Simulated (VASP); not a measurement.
# WS2 in VASP: single point with PBEsol+D4

Aim: the single point of WS2 with PBEsol+D4.

Program: VASP 6.6.1. These are calculated values, not measurements. Logs are shortened: lines on timing, memory, paths and dates and some standing lists are left out, and cuts for length are marked.

## Step 1: The cell of the first run

The cell holds a slab with vacuum, 3 atoms: a = 3.154 Å, b = 3.154 Å, c = 25.015 Å, α = 90.00°, β = 90.00°, γ = 120.00°.

## Step 2: Single point, PBEsol+D4

The input, INCAR:

```
  PREC = Accurate
  ENCUT = 400
  EDIFF = 1E-6
  ISMEAR = 0
  SIGMA = 0.04
  LREAL = False
  LASPH = True
  NELM = 120
  ALGO = Normal
  ISIF = 2
  LWAVE = False
  LCHARG = True
  LDIPOL = True
  IDIPOL = 3
  DIPOL = 0.5 0.5 0.610
  GGA = PS
  IVDW = 13
  LELF = True
  LVHAR = True
  LVACPOTAV = True
  NBANDS = 20
  GGA_COMPAT = False
  NELMDL = -8
```

The input, KPOINTS:

```
Automatic mesh
0
Gamma
  12 12 1
```

The input, POSCAR:

```
WS2
1.0
    3.1543023927      0.0000000000      0.0000000000
   -1.5771511964      2.7317060033      0.0000000000
    0.0000000000      0.0000000000     25.0152403943
S W
2 1
Direct
    0.3333333333      0.6666666667      0.5449775353
    0.3333333333      0.6666666667      0.6736601234
    0.6666666667      0.3333333333      0.6121115707
```

Potentials or basis: VASP PAW PBE potentials, release 64 (S, W_sv).

Command:

```sh
$ cat potpaw_PBE.64/S/POTCAR potpaw_PBE.64/W_sv/POTCAR > POTCAR
$ mpirun -np 1 vasp_std > vasp.out
```

OUTCAR:

```text
PREC = Accurate
   ENCUT = 400
   EDIFF = 1E-6
   ISMEAR = 0
   LREAL = False
   LASPH = True
   NELM = 120
   ISIF = 2
   GGA = PS
   IVDW = 13
   NELMDL = -8

 ion  position               nearest neighbor table
   1  0.333  0.667  0.545-   3 2.48   3 2.48   3 2.48
   2  0.333  0.667  0.674-   3 2.38   3 2.38   3 2.38
   3  0.667  0.333  0.612-   2 2.38   2 2.38   2 2.38   1 2.48   1 2.48   1 2.48

  LATTYP: Found a hexagonal cell.
 ALAT       =     3.1543023927
 C/A-ratio  =     7.9305143515

  Lattice vectors:

 A1 = (   3.1543023927,   0.0000000000,   0.0000000000)
 A2 = (  -1.5771511964,   2.7317060033,   0.0000000000)
 A3 = (   0.0000000000,   0.0000000000,  25.0152403943)

Analysis of symmetry for initial positions (statically):
=====================================================================
 Subroutine PRICEL returns:
 Original cell was already a primitive cell.

 Routine SETGRP: Setting up the symmetry group for a
 hexagonal supercell.

 Subroutine GETGRP returns: Found  6 space group operations
 (whereof  6 operations were pure point group operations)
 out of a pool of 24 trial point group operations.

The static configuration has the point symmetry C_3v.

Analysis of symmetry for dynamics (positions and initial velocities):
=====================================================================
 Subroutine PRICEL returns:
 Original cell was already a primitive cell.

 Routine SETGRP: Setting up the symmetry group for a
 hexagonal supercell.

 Subroutine GETGRP returns: Found  6 space group operations
 (whereof  6 operations were pure point group operations)
 out of a pool of 24 trial point group operations.

The dynamic configuration has the point symmetry C_3v.

 Subroutine INISYM returns: Found  6 space group operations
 (whereof  6 operations are pure point group operations),
 and found     1 'primitive' translations

----------------------------------------------------------------------------------------

                                     Primitive cell

  volume of cell :     215.5470

  direct lattice vectors                    reciprocal lattice vectors
     3.154302393  0.000000000  0.000000000     0.317027309  0.183035802  0.000000000
    -1.577151196  2.731706003  0.000000000     0.000000000  0.366071605  0.000000000
     0.000000000  0.000000000 25.015240394     0.000000000  0.000000000  0.039975630

  length of vectors
     3.154302393  3.154302393 25.015240394     0.366071605  0.366071605  0.039975630

  position of ions in fractional coordinates (direct lattice)
     0.333333333  0.666666667  0.544977535
     0.333333333  0.666666667  0.673660123
     0.666666667  0.333333333  0.612111571

  ion indices of the primitive-cell ions
   primitive index   ion index
                 1           1
                 2           2
                 3           3

----------------------------------------------------------------------------------------

 KPOINTS: Automatic mesh

Automatic generation of k-mesh.
 Grid dimensions read from file:
 generate k-points for:   12   12    1

 Generating k-lattice:

  Cartesian coordinates                     Fractional coordinates (reciprocal lattice)
     0.026418942  0.015252984  0.000000000     0.083333333  0.000000000  0.000000000
     0.000000000  0.030505967  0.000000000     0.000000000  0.083333333  0.000000000
     0.000000000  0.000000000  0.039975630     0.000000000  0.000000000  1.000000000

  Length of vectors
     0.030505967  0.030505967  0.039975630

  Shift w.r.t. Gamma in fractional coordinates (k-lattice)
     0.000000000  0.000000000  0.000000000

 Subroutine IBZKPT returns following result:
 ===========================================

 Found     19 irreducible k-points:

 Following reciprocal coordinates:
            Coordinates               Weight
  0.000000  0.000000  0.000000      1.000000
  0.083333  0.000000  0.000000      6.000000
  0.166667  0.000000  0.000000      6.000000
  0.250000  0.000000  0.000000      6.000000
  0.333333  0.000000  0.000000      6.000000
  0.416667  0.000000  0.000000      6.000000
[... 11 lines left out ...]
  0.333333  0.250000  0.000000     12.000000
  0.333333  0.333333  0.000000      2.000000
   k-points           NKPTS =     19   k-points in BZ     NKDIM =     19   number of bands    NBANDS=     20
   number of dos      NEDOS =    301   number of ions     NIONS =      3
   total plane-waves  NPLWV =  96768
   dimension x,y,z NGX =    24 NGY =   24 NGZ =  168
   dimension x,y,z NGXF=    48 NGYF=   48 NGZF=  336
   ions per type =               2   1
   NGX,Y,Z   is equivalent  to a cutoff of  12.65, 12.65, 11.16 a.u.
   NGXF,Y,Z  is equivalent  to a cutoff of  25.30, 25.30, 22.33 a.u.
 SYSTEM =  unknown system
   PREC   = accura    normal or accurate (medium, high low for compatibility)
   ISTART =      0    job   : 0-new  1-cont  2-samecut
   ICHARG =      2    charge: 1-file 2-atom 10-const
   ISPIN  =      1    spin polarized calculation?
   LNONCOLLINEAR =      F non collinear calculations
   LSORBIT =      F    spin-orbit coupling
   LASPH  =      T    aspherical Exc in radial PAW
   ENCUT  =  400.0 eV  29.40 Ry    5.42 a.u.   5.14  5.14 40.79*2*pi/ulx,y,z
   NELM   =    120;   NELMIN=  2; NELMDL= -8     # of ELM steps
   EDIFF  = 0.1E-05   stopping-criterion for ELM
   LREAL  =      F    real-space projection
   EDIFFG = 0.1E-04   stopping-criterion for IOM
   NSW    =      0    number of steps for IOM
   IBRION =     -1    ionic relax: 0-MD 1-quasi-New 2-CG
   NFREE  =      0    steps in history (QN), initial steepest desc. (CG)
   ISIF   =      2    stress and relaxation
   ISYM   =      2    0-nonsym 1-usesym 2-fastsym
   POTIM  = 0.5000    time-step for ionic-motion
   TEBEG  =    0.0;   TEEND  =   0.0 temperature during run
   PSTRESS=    0.0 pullay stress
   NELECT =      26.0000    total number of electrons
   NUPDOWN=      -1.0000    fix difference up-down
   EMIN   =  10.00;   EMAX   =-10.00  energy-range for DOS
   EFERMI =   0.00;   METHOD = LEGACY
   ISMEAR =     0;   SIGMA  =   0.04  broadening in eV -4-tet -1-fermi 0-gaus
   EFERMI_NEDOS =   21; number of points for ismear=-14 and -15
   IALGO  =     38    algorithm
   IMIX   =      4    mixing-type and parameters
     AMIX     =   0.40;   BMIX     =  1.00
     AMIX_MAG =   1.60;   BMIX_MAG =  1.00
  volume/ion in A,a.u.               =      71.85       484.86
  Fermi-wavevector in a.u.,A,eV,Ry     =   0.808882  1.528566  8.902162  0.654290
  Thomas-Fermi vector in A             =   1.917770
   LORBIT       =      0    0 simple, 1 ext, 2 COOP (PROOUT), +10 PAW based schemes
   GGA     = PS    functional components
   LHFCALC =     F    Hartree Fock is set to
   AEXX    =    0.0000 exact exchange contribution
   IVDW    =    13    specifies the selected vdW correction
   LEPSILON=     F    determine dielectric tensor
   LRPA    =     F    only Hartree local field effects (RPA)
 non-spin polarized calculation
 Gauss-broadening in eV      SIGMA  =   0.04
  energy-cutoff  :      400.00
  volume of cell :      215.55
 maximum number of plane-waves:      3945
 NGX is ok and might be reduce to    24
   NGX = 11   NGY = 11   NGZ = 81

 dipolmoment           0.000000      0.000000     -0.005476 electrons x Angstroem

 number of electron      25.9999997 magnetization

 dipolmoment           0.000000      0.000000      0.002608 electrons x Angstroem

 Free energy of the ion-electron system (eV)
  ---------------------------------------------------
  ext. energy  EPLUGINS =         0.00000000
  ---------------------------------------------------
  free energy    TOTEN  =       -25.13469536 eV

  energy without entropy =      -25.13469536  energy(sigma->0) =      -25.13469536

 E-fermi :  -2.1998     XC(G=0):  -3.1571

 val. band max:       -2.6068423903   @ k =   0.3333   0.3333   0.0000
 cond. band min:      -0.7826994288   @ k =   0.1667   0.1667   0.0000
 fundamental gap:      1.8241429615
 Fermi energy:        -2.1997898566

 k-point     1 :       0.0000    0.0000    0.0000
  band No.  band energies     occupation
      1     -76.5780      2.00000
      2     -40.8294      2.00000
      3     -40.6350      2.00000
      4     -40.6350      2.00000
      5     -17.3152      2.00000
      6     -15.7724      2.00000
[... 12 lines left out ...]
     19       2.7930      0.00000
     20       3.0278      0.00000

 k-point     2 :       0.0833    0.0000    0.0000
  band No.  band energies     occupation
      1     -76.5767      2.00000
      2     -40.8251      2.00000
      3     -40.6597      2.00000
      4     -40.6407      2.00000
      5     -17.1983      2.00000
      6     -15.7231      2.00000
[... 12 lines left out ...]
     19       2.9377      0.00000
     20       3.2849      0.00000

 k-point     3 :       0.1667    0.0000    0.0000
  band No.  band energies     occupation
      1     -76.5733      2.00000
      2     -40.8131      2.00000
      3     -40.7268      2.00000
      4     -40.6564      2.00000
      5     -16.8650      2.00000
      6     -15.5821      2.00000
[... 12 lines left out ...]
     19       3.3490      0.00000
     20       3.7713      0.00000

 k-point     4 :       0.2500    0.0000    0.0000
  band No.  band energies     occupation
      1     -76.5685      2.00000
      2     -40.8181      2.00000
      3     -40.7959      2.00000
      4     -40.6778      2.00000
      5     -16.3698      2.00000
      6     -15.3710      2.00000
[... 314 lines left out ...]
 k-point    18 :       0.3333    0.2500    0.0000
  band No.  band energies     occupation
      1     -76.5573      2.00000
      2     -40.9323      2.00000
      3     -40.8253      2.00000
      4     -40.7574      2.00000
      5     -14.9944      2.00000
      6     -14.6206      2.00000
[... 12 lines left out ...]
     19       5.1267      0.00000
     20       6.5263      0.00000

 k-point    19 :       0.3333    0.3333    0.0000
  band No.  band energies     occupation
      1     -76.5567      2.00000
      2     -40.9026      2.00000
      3     -40.8702      2.00000
      4     -40.7552      2.00000
      5     -14.9203      2.00000
      6     -14.5470      2.00000
[... 12 lines left out ...]
     19       4.5569      0.00000
     20       6.7317      0.00000

------------------------ aborting loop because EDIFF is reached ----------------------------------------

  DFT-D4 for vdW energy calculation

  Edisp (eV):   -0.51393

  FORCE on cell =-STRESS in cart. coord.  units (eV):
  Direction    XX          YY          ZZ          XY          YZ          ZX
  --------------------------------------------------------------------------------------
  -------------------------------------------------------------------------------------
  Total      -1.57729    -1.57729    -2.79065     0.00000     0.00000     0.00000
  in kB     -11.72413   -11.72413   -20.74308     0.00000     0.00000     0.00000
  external pressure =      -14.73 kB  Pullay stress =        0.00 kB

 VOLUME and BASIS-vectors are now :
 -----------------------------------------------------------------------------
  energy-cutoff  :      400.00
  volume of cell :      215.55
      direct lattice vectors                 reciprocal lattice vectors
     3.154302393  0.000000000  0.000000000     0.317027309  0.183035802  0.000000000
    -1.577151196  2.731706003  0.000000000     0.000000000  0.366071605  0.000000000
     0.000000000  0.000000000 25.015240394     0.000000000  0.000000000  0.039975630

 POSITION                                       TOTAL-FORCE (eV/Angst)
 -----------------------------------------------------------------------------------
     -0.00000      1.82114     13.63274         0.000000     -0.000000      1.864210
     -0.00000      1.82114     16.85177        -0.000000      0.000000      0.232534
      1.57715      0.91057     15.31212        -0.000000      0.000000     -2.096744
 -----------------------------------------------------------------------------------
    total drift:                                0.000000     -0.000000      0.000078

  FREE ENERGIE OF THE ION-ELECTRON SYSTEM (eV)
  ---------------------------------------------------
  free  energy   TOTEN  =       -25.6486282575 eV

  energy  without entropy=      -25.6486282575  energy(sigma->0) =      -25.64862826

 vacuum level on the upper side and lower side of the slab         3.098         3.043
```

Run time: 48 s. Hardware: 1 thread of Intel Xeon 6975P-C (Granite Rapids), shared host; peak memory 0.31 GiB.

What came out:

* Free energy: -25.6486 eV
* Largest force: 2.097 eV/Å
* Band gap on the k mesh: 1.82 eV (least direct gap 2.01 eV)
* Dispersion energy per atom: -0.171 eV

Forces on the atoms (eV/Å):
```
S    0.000  0.000  1.864
S    0.000  0.000  0.233
W    0.000  0.000 -2.097
```

Levels at points of the mesh, in eV from the valence-band top:
```
           k point  band 11  band 12  band 13  band 14  band 15  band 16
(0.00, 0.00, 0.00)    -1.33    -1.33    -0.21     2.76     2.76     3.22
(0.50, 0.00, 0.00)    -2.28    -1.04    -0.95     3.00     3.28     3.95
```

Caveat: the PAW data sets were made with another functional, which shifts forces and pressure a little; spin-orbit coupling is left out, which moves the levels of the heavy elements.
